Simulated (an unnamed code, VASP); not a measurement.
PtSe2: VASP beside the unnamed code

File INCAR:

```
PREC = Accurate
ENCUT = 520
EDIFF = 1E-7
ISMEAR = 0
SIGMA = 0.15
LREAL = False
LASPH = True
NELM = 60
ALGO = Normal
ISIF = 2
LWAVE = False
LCHARG = False
GGA = PS
IVDW = 12
NBANDS = 18
```

KPOINTS

```
Automatic mesh
0
Gamma
  12 12 8
```

POSCAR

```
PtSe2
1.0
    3.4584497593      0.0000000000      0.0000000000
   -1.7292248796      3.4807981086      0.0000000000
    0.0000000000      0.0000000000      4.6296715343
Pt Se
1 2
Direct
    0.0000000000      0.0000000000      0.0000000000
    0.3333333333      0.6666666667      0.2721511594
    0.6666666667      0.3333333333      0.7278488406
```

Input for the unnamed code:

```yaml
crystal:
  lattice:
    - [3.4584497593, 0.0, 0.0]
    - [-1.7292248796, 3.4807981086, 0.0]
    - [0.0, 0.0, 4.6296715343]
  atoms:
    - { symbol: Pt, position: [0.0, 0.0, 0.0] }
    - { symbol: Se, position: [0.3333333333, 0.6666666667, 0.2721511594] }
    - { symbol: Se, position: [0.6666666667, 0.3333333333, 0.7278488406] }
basis:
  ecutwfc: 420
kpoints:
  mp_grid: { grid: [12, 12, 8] }
hamiltonian:
  xc: pbesol
  pseudopotentials: { kind: paw, paw: { folder: soft_1 } }
  dispersion: d3bj
scf:
  occupations: { method: gaussian, width: 0.15 }
output:
  forces: true
  stress: true
  eigenvalues: true
```

Change from the starting cell: normal strain along x -0.0750, normal strain along y +0.0750.

Alike in both runs: task single point; functional PBEsol; dispersion D3(BJ); k mesh 12 × 12 × 8; occupations gaussian, width 0.15 eV; no spin polarisation.

```csv
,VASP,unnamed code
version,VASP 6.6.1,unnamed code
potentials or method,"VASP PAW PBE potentials, release 64 (Pt, Se)","scalar-relativistic, plane waves, PAW"
plane-wave cutoff (eV),520,420
valence electrons in the cell,22,50
```

```csv
,VASP,unnamed code,unnamed code less VASP
gap on the k mesh at the Fermi level (eV),none,none,-
pressure (GPa),3.0,2.9,-0.15
"traceless stress, the component that is largest in VASP (GPa)",11.63,11.57,-0.055
rms of the force components (eV/Å),0.282,0.274,-0.0078
```

VASP's potentials were made for PBE, not for PBEsol, and the unnamed code warns of the same on its side. Atom by atom the forces differ by 0.010 eV/Å (rms over components). A gap of «none» marks a metal or a gap that the smearing closes. VASP's potentials hold 22 valence electrons a cell and the unnamed code's 50, so a difference there can come from the potentials and not from the codes.

Neither program's run includes spin-orbit coupling.

How long it took:

|  | VASP | unnamed code |
| --- | --- | --- |
| wall time | not given | 32 s |
| run on | 1 core | 1 thread |
| processor | Intel Xeon 6975P-C (Granite Rapids) | Arm Neoverse V1 |
| launch command | `mpirun -np 1 vasp_std > vasp.out` | `dft run input.yaml --threads 1 --pin off --max-ram 2048MiB --backend cpu --events-out ev --progress --plain --runs-dir out` |

Each run was timed once on a shared host, so it is rough. A run may also have computed things that aren't shown. The unnamed code was a development build.
